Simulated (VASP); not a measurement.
# CsH (I4mm) in VASP: single point with LDA

Aim: the single point of CsH with LDA.

Everything below comes from runs of VASP 6.6.1. Logs are shortened: lines on timing, memory, paths and dates and some standing lists are left out, and cuts for length are marked.

### 1 The cell of the first run

It takes space group I4mm (No. 107, tetragonal). Conventional cell: a = 4.509 Å, b = 4.509 Å, c = 6.376 Å, α = 90.00°, β = 90.00°, γ = 90.00°. Cs (site symmetry 4mm) has 5 H at 2.59 to 3.24 Å within 3.4 Å. H (site symmetry 4mm) has 5 Cs at 2.59 to 3.24 Å within 3.4 Å.

### 2 Single point, LDA (atom 2 (H) moved by (-0.600, +0.000) A along x and z)

File INCAR:

```
SYSTEM = CsH
ALGO = Normal ; EDIFF = 1E-6
ENCUT = 500 ; GGA_COMPAT = .False.
ISIF = 2 ; ISMEAR = 0
LASPH = .True. ; LCHARG = .False.
LREAL = .False. ; LWAVE = .False.
NBANDS = 12 ; NELM = 120
PREC = Accurate ; SIGMA = 0.05
```

File KPOINTS:

```
k-points
0
Gamma
  8 8 8
  0 0 0
```

File POSCAR:

```
CsH
1.0
    0.0000000000      3.1880000000      3.1880000000
    3.1880000000      0.0000000000      3.1880000000
    3.1880000000      3.1880000000      0.0000000000
Cs H
1 1
Direct
    0.0000000000      0.0000000000      0.0000000000
    0.5941028858      0.4058971142      0.4058971142
```

Potentials or basis: VASP PAW LDA potentials, release 64 (Cs_sv, H).

Command:

```
$ cat potpaw_LDA.64/Cs_sv/POTCAR potpaw_LDA.64/H/POTCAR > POTCAR
$ mpirun -np 1 vasp_std > vasp.out
```

OUTCAR:

```text
SYSTEM = CsH
   EDIFF = 1E-6
   ENCUT = 500
   ISIF = 2
   ISMEAR = 0
   LASPH = .True.
   LREAL = .False.
   NELM = 120
   PREC = Accurate

 ion  position               nearest neighbor table
   1  0.000  0.000  0.000-
   2  0.594  0.406  0.406-

  LATTYP: Found a face centered cubic cell.
 ALAT       =     6.3760000000

  Lattice vectors:

 A1 = (   0.0000000000,   3.1880000000,   3.1880000000)
 A2 = (   3.1880000000,   0.0000000000,   3.1880000000)
 A3 = (   3.1880000000,   3.1880000000,   0.0000000000)

Analysis of symmetry for initial positions (statically):
=====================================================================
 Subroutine PRICEL returns:
 Original cell was already a primitive cell.

 Routine SETGRP: Setting up the symmetry group for a
 face centered cubic supercell.

 Subroutine GETGRP returns: Found  8 space group operations
 (whereof  8 operations were pure point group operations)
 out of a pool of 48 trial point group operations.

The static configuration has the point symmetry C_4v.

Analysis of symmetry for dynamics (positions and initial velocities):
=====================================================================
 Subroutine PRICEL returns:
 Original cell was already a primitive cell.

 Routine SETGRP: Setting up the symmetry group for a
 face centered cubic supercell.

 Subroutine GETGRP returns: Found  8 space group operations
 (whereof  8 operations were pure point group operations)
 out of a pool of 48 trial point group operations.

The dynamic configuration has the point symmetry C_4v.

 Subroutine INISYM returns: Found  8 space group operations
 (whereof  8 operations are pure point group operations),
 and found     1 'primitive' translations

----------------------------------------------------------------------------------------

                                     Primitive cell

  volume of cell :      64.8015

  direct lattice vectors                    reciprocal lattice vectors
     0.000000000  3.188000000  3.188000000    -0.156838143  0.156838143  0.156838143
     3.188000000  0.000000000  3.188000000     0.156838143 -0.156838143  0.156838143
     3.188000000  3.188000000  0.000000000     0.156838143  0.156838143 -0.156838143

  length of vectors
     4.508512837  4.508512837  4.508512837     0.271651632  0.271651632  0.271651632

  position of ions in fractional coordinates (direct lattice)
     0.000000000  0.000000000  0.000000000
     0.594102886  0.405897114  0.405897114

  ion indices of the primitive-cell ions
   primitive index   ion index
                 1           1
                 2           2

----------------------------------------------------------------------------------------

 KPOINTS: k-points

Automatic generation of k-mesh.
 Grid dimensions read from file:
 generate k-points for:    8    8    8

 Generating k-lattice:

  Cartesian coordinates                     Fractional coordinates (reciprocal lattice)
    -0.019604768  0.019604768  0.019604768     0.125000000  0.000000000  0.000000000
     0.019604768 -0.019604768  0.019604768     0.000000000  0.125000000  0.000000000
     0.019604768  0.019604768 -0.019604768     0.000000000  0.000000000  0.125000000

  Length of vectors
     0.033956454  0.033956454  0.033956454

  Shift w.r.t. Gamma in fractional coordinates (k-lattice)
     0.000000000  0.000000000  0.000000000

 Subroutine IBZKPT returns following result:
 ===========================================

 Found     59 irreducible k-points:

 Following reciprocal coordinates:
            Coordinates               Weight
  0.000000  0.000000  0.000000      1.000000
  0.125000  0.000000  0.000000      8.000000
  0.250000  0.000000  0.000000      8.000000
  0.375000  0.000000  0.000000      8.000000
  0.500000  0.000000  0.000000      4.000000
  0.125000  0.125000  0.000000      4.000000
[... 16 lines left out ...]
  0.000000  0.375000  0.250000      8.000000
  0.500000  0.250000  0.000000     16.000000
 [... further k-points ...]
   k-points           NKPTS =     59   k-points in BZ     NKDIM =     59   number of bands    NBANDS=     12
   number of dos      NEDOS =    301   number of ions     NIONS =      2
   total plane-waves  NPLWV =  46656
   dimension x,y,z NGX =    36 NGY =   36 NGZ =   36
   dimension x,y,z NGXF=    72 NGYF=   72 NGZF=   72
   ions per type =               1   1
   NGX,Y,Z   is equivalent  to a cutoff of  13.27, 13.27, 13.27 a.u.
   NGXF,Y,Z  is equivalent  to a cutoff of  26.55, 26.55, 26.55 a.u.
 SYSTEM =  CsH
   PREC   = accura    normal or accurate (medium, high low for compatibility)
   ISTART =      0    job   : 0-new  1-cont  2-samecut
   ICHARG =      2    charge: 1-file 2-atom 10-const
   ISPIN  =      1    spin polarized calculation?
   LNONCOLLINEAR =      F non collinear calculations
   LSORBIT =      F    spin-orbit coupling
   LASPH  =      T    aspherical Exc in radial PAW
   ENCUT  =  500.0 eV  36.75 Ry    6.06 a.u.   8.22  8.22  8.22*2*pi/ulx,y,z
   NELM   =    120;   NELMIN=  2; NELMDL= -5     # of ELM steps
   EDIFF  = 0.1E-05   stopping-criterion for ELM
   LREAL  =      F    real-space projection
   EDIFFG = 0.1E-04   stopping-criterion for IOM
   NSW    =      0    number of steps for IOM
   IBRION =     -1    ionic relax: 0-MD 1-quasi-New 2-CG
   NFREE  =      0    steps in history (QN), initial steepest desc. (CG)
   ISIF   =      2    stress and relaxation
   ISYM   =      2    0-nonsym 1-usesym 2-fastsym
   POTIM  = 0.5000    time-step for ionic-motion
   TEBEG  =    0.0;   TEEND  =   0.0 temperature during run
   PSTRESS=    0.0 pullay stress
   NELECT =      10.0000    total number of electrons
   NUPDOWN=      -1.0000    fix difference up-down
   EMIN   =  10.00;   EMAX   =-10.00  energy-range for DOS
   EFERMI =   0.00;   METHOD = LEGACY
   ISMEAR =     0;   SIGMA  =   0.05  broadening in eV -4-tet -1-fermi 0-gaus
   EFERMI_NEDOS =   21; number of points for ismear=-14 and -15
   IALGO  =     38    algorithm
   IMIX   =      4    mixing-type and parameters
     AMIX     =   0.40;   BMIX     =  1.00
     AMIX_MAG =   1.60;   BMIX_MAG =  1.00
  volume/ion in A,a.u.               =      32.40       218.65
  Fermi-wavevector in a.u.,A,eV,Ry     =   0.878105  1.659378 10.491026  0.771069
  Thomas-Fermi vector in A             =   1.998146
   LORBIT       =      0    0 simple, 1 ext, 2 COOP (PROOUT), +10 PAW based schemes
   GGA     = CA    functional components
   LHFCALC =     F    Hartree Fock is set to
   AEXX    =    0.0000 exact exchange contribution
   IVDW    =     0    specifies the selected vdW correction
   LEPSILON=     F    determine dielectric tensor
   LRPA    =     F    only Hartree local field effects (RPA)
 non-spin polarized calculation
 Gauss-broadening in eV      SIGMA  =   0.05
  energy-cutoff  :      500.00
  volume of cell :       64.80
 maximum number of plane-waves:      1676
 NGX is ok and might be reduce to    36

 number of electron      10.0000000 magnetization

 number of electron       9.9999999 magnetization

 Free energy of the ion-electron system (eV)
  ---------------------------------------------------
  ext. energy  EPLUGINS =         0.00000000
  ---------------------------------------------------
  free energy    TOTEN  =        -4.76302611 eV

  energy without entropy =       -4.76302611  energy(sigma->0) =       -4.76302611

 E-fermi :   0.1666     XC(G=0):  -7.4988

 val. band max:       -0.0683059828   @ k =   0.5000   0.0000   0.0000
 cond. band min:       2.1431163292   @ k =   0.5000   0.0000   0.0000
 fundamental gap:      2.2114223120
 Fermi energy:         0.1666073399

 k-point     1 :       0.0000    0.0000    0.0000
  band No.  band energies     occupation
      1     -21.3672      2.00000
      2      -7.8407      2.00000
      3      -7.8285      2.00000
      4      -7.8285      2.00000
      5      -1.7758      2.00000
      6       4.9608      0.00000
      7       4.9608      0.00000
      8       5.0345      0.00000
      9       5.1398      0.00000
     10       6.8429      0.00000
     11       7.0012      0.00000
     12       8.5109      0.00000

 k-point     2 :       0.1250    0.0000    0.0000
  band No.  band energies     occupation
      1     -21.3555      2.00000
      2      -7.9856      2.00000
      3      -7.8480      2.00000
      4      -7.8435      2.00000
      5      -1.5256      2.00000
      6       4.3110      0.00000
      7       4.9700      0.00000
      8       5.0802      0.00000
      9       5.3469      0.00000
     10       6.5402      0.00000
     11       6.9287      0.00000
     12       9.2018      0.00000

 k-point     3 :       0.2500    0.0000    0.0000
  band No.  band energies     occupation
      1     -21.3269      2.00000
      2      -8.3148      2.00000
      3      -7.8813      2.00000
      4      -7.8791      2.00000
      5      -0.9389      2.00000
      6       3.3028      0.00000
      7       4.8074      0.00000
      8       5.0514      0.00000
      9       5.8913      0.00000
     10       6.6078      0.00000
     11       6.8305      0.00000
     12      10.6089      0.00000
[... 286 lines left out ...]
 k-point    23 :       0.0000    0.3750    0.2500
  band No.  band energies     occupation
      1     -21.2901      2.00000
      2      -8.4690      2.00000
      3      -8.0457      2.00000
      4      -8.0187      2.00000
      5      -0.7050      2.00000
      6       3.3051      0.00000
      7       3.7192      0.00000
      8       5.9579      0.00000
      9       6.3814      0.00000
     10       7.8852      0.00000
     11       8.0169      0.00000
     12      10.7441      0.00000

 k-point    24 :       0.5000    0.2500    0.0000
  band No.  band energies     occupation
      1     -21.2731      2.00000
      2      -8.5426      2.00000
      3      -8.1651      2.00000
      4      -8.0278      2.00000
      5      -0.5639      2.00000
      6       3.0512      0.00000
      7       4.2380      0.00000
      8       5.3421      0.00000
      9       6.7504      0.00000
     10       8.3222      0.00000
     11       8.9695      0.00000
     12       9.3776      0.00000

 [... further k-points ...]

------------------------ aborting loop because EDIFF is reached ----------------------------------------

  FORCE on cell =-STRESS in cart. coord.  units (eV):
  Direction    XX          YY          ZZ          XY          YZ          ZX
  --------------------------------------------------------------------------------------
  -------------------------------------------------------------------------------------
  Total        0.8638712     -0.6378381     -0.6378381      0.0000000      0.0000000      0.0000000
  in kB       21.3586912    -15.7701595    -15.7701595      0.0000000      0.0000000      0.0000000
  external PRESSURE =      -3.3938760 kB  Pullay stress =       0.0000000 kB

 VOLUME and BASIS-vectors are now :
 -----------------------------------------------------------------------------
  energy-cutoff  :      500.00
  volume of cell :       64.80
      direct lattice vectors                 reciprocal lattice vectors
     0.000000000  3.188000000  3.188000000    -0.156838143  0.156838143  0.156838143
     3.188000000  0.000000000  3.188000000     0.156838143 -0.156838143  0.156838143
     3.188000000  3.188000000  0.000000000     0.156838143  0.156838143 -0.156838143

 POSITION                                       TOTAL-FORCE (eV/Angst)
 -----------------------------------------------------------------------------------
      0.00000      0.00000      0.00000        -0.586707      0.000000      0.000000
      2.58800      3.18800      3.18800         0.586707      0.000000      0.000000
 -----------------------------------------------------------------------------------
    total drift:                               -0.000064     -0.000000     -0.000000

  FREE ENERGIE OF THE ION-ELECTRON SYSTEM (eV)
  ---------------------------------------------------
  free  energy   TOTEN  =        -4.7630261069 eV

  energy  without entropy=       -4.7630261069  energy(sigma->0) =       -4.76302611
```

Wall time 31 s (1 thread of Intel Xeon 8481C, shared host); peak memory 0.19 GiB.

Results:

* Free energy: -4.7630 eV
* Pressure: -0.3 GPa
* Largest force: 0.587 eV/Å
* Band gap on the k mesh: 2.21 eV

Forces in eV/Å, atoms in the order of the input:
```
Cs  -0.587  0.000  0.000
H    0.587  0.000  0.000
```

Stress tensor (GPa, compression positive):
```
 2.14  0.00  0.00
 0.00 -1.58  0.00
 0.00  0.00 -1.58
```

Levels at points of the mesh, in eV from the valence-band top:
```
           k point  band 1  band 2  band 3  band 4  band 5  band 6  band 7  band 8  band 9  band 10
(0.00, 0.00, 0.00)  -21.30   -7.77   -7.76   -7.76   -1.71    5.03    5.03    5.10    5.21     6.91
(0.50, 0.00, 0.00)  -21.22   -8.65   -7.86   -7.86    0.00    2.21    4.67    4.67    7.18     8.25
(0.50, 0.50, 0.00)  -21.19   -8.51   -8.07   -8.04   -1.01    2.90    5.42    6.53    8.31     8.39
(0.00, 0.50, 0.50)  -21.19   -8.56   -8.05   -8.05   -0.97    2.96    5.03    8.20    8.20     8.37
```

Caveat: the cell differs from its parent crystal (atom 2 (H) moved by (-0.600, +0.000) A along x and z); spin-orbit coupling is left out, which moves the levels of the heavy elements. A k mesh can miss the band edges.
